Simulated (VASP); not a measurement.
Set up this calculation in VASP 6.6.1, as the native input.

```yaml
Task: single point
Functional: LDA
Potentials_or_basis: VASP PAW LDA potentials, release 64 (C)
Cutoff: 520 eV
k_mesh: 15 × 15 × 1
Occupations: gaussian, width 0.05 eV
Spin: no spin polarisation
Dipole_correction: yes
Further_INCAR_settings: ALGO = Normal; EDIFF = 1e-06; NBANDS = 11; NELMDL = -8
```

The structure of C lies in POSCAR:

```
C
1.0
    2.4665238350      0.0000000000      0.0000000000
    1.2332619170      2.1360723000      0.0000000000
    0.0000000000      0.0000000000     20.0000001260
C
2
Direct
    0.0000000000      0.0000000000      0.4999999984
    0.6666666667      0.6666666667      0.5000000016
```

These files were run (other wordings do the same):

INCAR

```
SYSTEM = C
PREC = Accurate
ENCUT = 520
EDIFF = 1E-6
ISMEAR = 0
SIGMA = 0.05
LREAL = .False.
LASPH = .True.
NELM = 120
ALGO = Normal
ISIF = 2
LWAVE = .False.
LCHARG = .False.
LDIPOL = .True.
IDIPOL = 3
DIPOL = 0.5 0.5 0.500
NBANDS = 11
GGA_COMPAT = .False.
NELMDL = -8
```

KPOINTS

```
regular mesh
0
Gamma
  15 15 1
  0 0 0
```

Potentials or basis: VASP PAW LDA potentials, release 64 (C).

Run with:

```bash
$ cat potpaw_LDA.64/C/POTCAR > POTCAR
$ mpirun -np 1 vasp_std > vasp.out
```

Results of the run:

| Item | Value |
| --- | --- |
| Band gap on the k mesh | zero (filled and empty bands touch) |

Run time: 43 s on 1 thread of Intel Xeon 8481C (shared host), peak memory 0.17 GiB.
